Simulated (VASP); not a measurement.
Here is a VASP 6.6.1 calculation.

INCAR

```
PREC = Accurate
ENCUT = 400
EDIFF = 1E-6
ISMEAR = 0
SIGMA = 0.15
LREAL = False
LASPH = True
NELM = 120
ALGO = Normal
ISIF = 2
LWAVE = False
LCHARG = False
GGA = PE
NBANDS = 118
GGA_COMPAT = False
```

File KPOINTS:

```
Automatic mesh
0
Gamma
  3 3 3
```

POSCAR

```
W
1.0
    6.3200000000      0.0000000000      0.0000000000
    0.0000000000      6.3200000000      0.0000000000
    0.0000000000      0.0000000000      6.3200000000
W
15
Direct
   -0.2500000000      0.2500000000     -0.2500000000
    0.5000000000      0.0000000000      0.0000000000
    0.0000000000      0.5000000000      0.0000000000
    0.0000000000      0.0000000000      0.5000000000
    0.2500000000      0.2500000000      0.2500000000
    0.5000000000      0.5000000000      0.0000000000
    0.5000000000      0.0000000000      0.5000000000
    0.7500000000      0.2500000000      0.2500000000
    0.0000000000      0.5000000000      0.5000000000
    0.2500000000      0.7500000000      0.2500000000
    0.2500000000      0.2500000000      0.7500000000
    0.5000000000      0.5000000000      0.5000000000
    0.7500000000      0.7500000000      0.2500000000
    0.2500000000      0.7500000000      0.7500000000
    0.7500000000      0.7500000000      0.7500000000
```

Potentials or basis: VASP PAW PBE potentials, release 64 (W_sv).

Command:

```bash
$ cat potpaw_PBE.64/W_sv/POTCAR > POTCAR
$ mpirun -np 1 vasp_std > vasp.out
```

(1) Estimate the pressure.

(2) Estimate the largest force.

(3) What does it give for the band gap on the k mesh?

## Answers

(1) 0.7 GPa.

(2) 0.572 eV/Å.

(3) zero (bands 105 and 106 overlap by 0.02 eV).

Caveat: spin-orbit coupling is left out, which moves the levels of the heavy elements.

The PBE single point behind this (15 atoms in its input) took 2.4 min of wall time on one MPI rank of Intel Xeon (Emerald Rapids). The host was shared with other jobs, which can slow a run.
